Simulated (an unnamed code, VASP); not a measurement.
SrTiO3: VASP beside the unnamed code

INCAR

```
SYSTEM = SrTiO3
PREC = Accurate
ENCUT = 520
EDIFF = 1E-7
ISMEAR = 0
SIGMA = 0.02
LREAL = .FALSE.
LASPH = .TRUE.
NELM = 150
ALGO = Normal
ISIF = 2
LWAVE = .FALSE.
LCHARG = .FALSE.
LMAXMIX = 4
LDAU = .TRUE.
LDAUTYPE = 2
LDAUL = -1 2 -1
LDAUU = 0 4 0
LDAUJ = 0 0 0
LDAUPRINT = 1
GGA = PE
NBANDS = 28
```

KPOINTS

```
regular mesh
0
G
  8 8 8
  0 0 0
```

The input POSCAR:

```
SrTiO3
1.0
    4.1247506611      0.0000000000      0.0000000000
    0.0000000000      4.1247506611      0.0000000000
    0.0000000000      0.0000000000      3.8498416718
Sr Ti O
1 1 3
Direct
    0.0000000000      0.0000000000      0.0000000000
    0.5000000000      0.5000000000      0.5000000000
    0.5000000000      0.0000000000      0.5000000000
    0.5000000000      0.5000000000      0.0000000000
    0.0000000000      0.5000000000      0.5000000000
```

Input for the unnamed code:

```yaml
crystal:
  lattice:
    - [4.1247506611, 0.0, 0.0]
    - [0.0, 4.1247506611, 0.0]
    - [0.0, 0.0, 3.8498416718]
  atoms:
    - { symbol: Sr, position: [0.0, 0.0, 0.0] }
    - { symbol: Ti, position: [0.5, 0.5, 0.5] }
    - { symbol: O, position: [0.5, 0.0, 0.5] }
    - { symbol: O, position: [0.5, 0.5, 0.0] }
    - { symbol: O, position: [0.0, 0.5, 0.5] }
basis:
  ecutwfc: 420
kpoints:
  mp_grid: { grid: [8, 8, 8] }
  band_path: { path: [VBM, CBM], npoints: 2 }
hamiltonian:
  xc: pbe
  hubbard: { sites: [{ species: Ti, l: d, u_eff: 4.0 }] }
scf:
  occupations: { method: gaussian, width: 0.02 }
output:
  forces: true
  stress: true
  eigenvalues: true
checkpoint:
  read: start.run
  write: ck
  compress: false
  write_wavefunctions: false
  write_every: 100000
```

Alike in both runs: task single point; functional PBE; k mesh 8 × 8 × 8; occupations gaussian, width 0.02 eV; no spin polarisation; Hubbard terms Ti d U = 4.0 eV.

|  | VASP | unnamed code |
| --- | --- | --- |
| version | VASP 6.6.1 | unnamed code |
| potentials or method | VASP PAW PBE potentials, release 64 (Sr_sv, Ti_sv, O) | scalar-relativistic, plane waves, PAW |
| plane-wave cutoff (eV) | 520 | 420 |
| valence electrons in the cell | 40 | 40 |

|  | VASP | unnamed code | unnamed code less VASP |
| --- | --- | --- | --- |
| gap on the k mesh at the Fermi level (eV) | 2.10 | 2.14 | +0.038 |
| least direct gap on the mesh (eV) | 2.54 | 2.57 | +0.032 |
| pressure (GPa) | -6.0 | -8.2 | -2.19 |
| traceless stress, the component that is largest in VASP (GPa) | 9.33 | 8.19 | -1.141 |

The programs project onto different local orbitals, so the same U acts differently, and such runs can settle in different states.

Run times:

|  | VASP | unnamed code |
| --- | --- | --- |
| wall time | not given | 17 s |
| run on | 1 core | 1 thread |
| processor | Intel Xeon 8259CL | Arm Neoverse V2 |
| launch command | `mpirun -np 1 vasp_std > vasp.out` | `dft run input.yaml --threads 1 --pin off --max-ram 2560MiB --backend cpu --events-out ev --progress --plain --runs-dir out` |

Each time is that of a single run on a host shared with other jobs, which can slow it. A time includes anything else that the run computed. The unnamed code was a development build.
